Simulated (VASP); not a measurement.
CaF2:

```
CELL_PARAMETERS angstrom
0.00000 2.73100 2.73100
2.73100 0.00000 2.73100
2.73100 2.73100 0.00000
ATOMIC_POSITIONS crystal
Ca 0.00000 0.00000 0.00000
F 0.75000 0.75000 0.75000
F 0.25000 0.25000 0.25000
```

Base run:

- Program: VASP 6.6.1
- Functional: PBE
- Potentials or basis: VASP PAW PBE potentials, release 64 (Ca_sv, F)
- Cutoff: 600 eV
- k mesh: 8 × 8 × 8
- Occupations: fermi-dirac, width 0.02 eV
- Spin: no spin polarisation

Its results: band gap on the k mesh 7.28 eV (least direct gap 7.54 eV); pressure 2.4 GPa.

Task: The run is repeated on the same cell with these changes: functional from PBE to r2SCAN; cutoff from 600 eV to 660 eV; occupations from fermi-dirac, width 0.02 eV to gaussian, width 0.01 eV. What comes out?

Result: Band gap on the k mesh 7.95 eV (least direct gap 8.21 eV); pressure -0.7 GPa.

Caveats: the PAW data sets were made with another functional, which shifts forces and pressure a little (at least some runs).

A k mesh can miss the band edges.

Wall times with 3 atoms in the input: PBE single point, 10 s; r2SCAN single point, 42 s. They ran on one MPI rank of Intel Xeon 6975P-C (Granite Rapids). Launch command: `mpirun -np 1 vasp_std > vasp.out`. Each time covers all that its run computed. The hosts were shared with other jobs, which can slow a run.
